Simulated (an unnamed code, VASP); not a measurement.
**MgSi2N2: VASP beside the unnamed code**

Contents of INCAR:

```
SYSTEM = MgSi2N2
PREC = Accurate
ENCUT = 750
EDIFF = 1E-7
ISMEAR = 0
SIGMA = 0.1
LREAL = .False.
LASPH = .True.
NELM = 120
ALGO = Normal
ISIF = 3
LWAVE = .False.
LCHARG = .False.
GGA = PE
IBRION = 2
NSW = 90
EDIFFG = -0.04
GGA_COMPAT = .False.
NELMIN = 4
```

File KPOINTS:

```
regular mesh
0
Gamma
  6 6 6
  0 0 0
```

POSCAR

```
MgSi2N2
1.0
   -1.9590733600      1.9590733600      4.4890509400
    1.9590733600     -1.9590733600      4.4890509400
    1.9590733600      1.9590733600     -4.4890509400
Mg Si N
1 2 2
Direct
    0.0000000000      0.0000000000      0.0000000000
    0.3750000000      0.3750000000      0.0000000000
    0.6250000000      0.6250000000      0.0000000000
    0.7500000000      0.2500000000      0.5000000000
    0.2500000000      0.7500000000      0.5000000000
```

Input for the unnamed code:

```yaml
crystal:
  lattice:
    - [-1.95907336, 1.95907336, 4.48905094]
    - [1.95907336, -1.95907336, 4.48905094]
    - [1.95907336, 1.95907336, -4.48905094]
  atoms:
    - { symbol: Mg, position: [0.0, 0.0, 0.0] }
    - { symbol: Si, position: [0.375, 0.375, 0.0] }
    - { symbol: Si, position: [0.625, 0.625, 0.0] }
    - { symbol: "N", position: [0.75, 0.25, 0.5] }
    - { symbol: "N", position: [0.25, 0.75, 0.5] }
basis:
  ecutwfc: 420
kpoints:
  mp_grid: { grid: [6, 6, 6] }
hamiltonian:
  xc: pbe
scf:
  occupations: { method: gaussian, width: 0.1 }
  lower_state_search: "off"
output:
  forces: true
  stress: true
  eigenvalues: true
relax:
  adjacent_minimum: "off"
  f_tol: 0.04
  max_steps: 70
  cell: { stress_tol: 0.4 }
```

Change from the starting cell: species swapped into the SrSi2Pd2 type (I4/mmm, No. 139).

Alike in both runs: task relaxation of cell and atoms; functional PBE; k mesh 6 × 6 × 6; occupations gaussian, width 0.1 eV; no spin polarisation.

|  | VASP | unnamed code |
| --- | --- | --- |
| version | VASP 6.6.1 | unnamed code |
| potentials or method | VASP PAW PBE potentials, release 64 (Mg_sv, Si, N), cutoff 750 eV | scalar-relativistic, plane waves, PAW |
| valence electrons in the cell | 28 | 28 |

|  | VASP | unnamed code | unnamed code less VASP |
| --- | --- | --- | --- |
| gap on the k mesh at the Fermi level, each at its own relaxed structure (eV) | none | none | - |
| relaxed volume (Å³/atom) | 11.16 | 14.96 | +3.802 |
| relaxed length of the cell vector where the two differ most in proportion (Å) | 4.907 | 6.668 | +1.7606 |

A gap of «none» marks a metal or a gap that the smearing closes. One of these differences is far larger than is usual between the two programs; its cause wasn't traced.

The k mesh is coarse, so the values compare programs but aren't converged. Noted on VASP's run: the volume moved by over 15 %.

Run times:

|  | VASP | unnamed code |
| --- | --- | --- |
| wall time | not given | 147 s |
| run on | 1 core | 1 thread |
| processor | Intel Xeon Platinum 8124M (Skylake/Cascade Lake) | AMD EPYC (Zen 3) |
| launch command | `mpirun -np 1 vasp_std > vasp.out` | `dft run input.yaml --threads 1 --pin off --max-ram 2560MiB --backend cpu --events-out ev --progress --plain --runs-dir out` |

Each time is that of a single run on a shared host, so it is rough. The unnamed code's time covers its whole relaxation, of 27 steps. The unnamed code was a development build. These times show the scale of the cost.
